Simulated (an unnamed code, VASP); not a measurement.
Two plane-wave programs on Bi

```xyz
4
Lattice="5.1853 0.0000 0.0000 0.0000 5.1853 0.0000 0.0000 0.0000 5.1853" Properties=species:S:1:pos:R:3 pbc="T T T"
Bi    2.5927    2.5927    2.5927
Bi    0.0000    2.5927    2.5927
Bi    2.5927    0.0000    2.5927
Bi    2.5927    2.5927    0.0000
```

Alike in both runs: task relaxation of cell and atoms; functional PBE; k mesh 4 × 4 × 4; occupations gaussian, width 0.1 eV; no spin polarisation.

|  | VASP | unnamed code |
| --- | --- | --- |
| version | VASP 6.6.1 | unnamed code |
| potentials or method | VASP PAW PBE potentials, release 64 (Bi_d), cutoff 600 eV | scalar-relativistic, plane waves, PAW |
| valence electrons in the cell | 60 | 60 |

The unnamed code gave:

| Quantity | Value |
| --- | --- |
| gap on the k mesh at the Fermi level, each at its own relaxed structure (eV) | none |
| relaxed volume (Å³/atom) | 56.69 |
| relaxed cell length with the largest relative difference (Å) | 6.098 |

Task: Which values does VASP return?

Result: gap on the k mesh at the Fermi level, each at its own relaxed structure (eV): none; relaxed volume (Å³/atom): 56.74; relaxed cell length with the largest relative difference (Å): 6.100.

A gap of «none» marks a metal or a gap that the smearing closes.

Spin-orbit coupling is off throughout. Noted on VASP's run: the volume moved by over 15 %.

How long it took:

- unnamed code: 73 s of wall time on 1 thread of an Intel Xeon at 2.5 GHz (Skylake/Cascade Lake), started by `dft run input.yaml --threads 1 --pin off --max-ram 2560MiB --backend cpu --events-out ev --progress --plain --runs-dir out`.

Each time is that of a single run on a host shared with other jobs, which can slow it. The unnamed code's time covers its whole relaxation, of 9 steps. The unnamed code was a development build. These times show the scale of the cost.
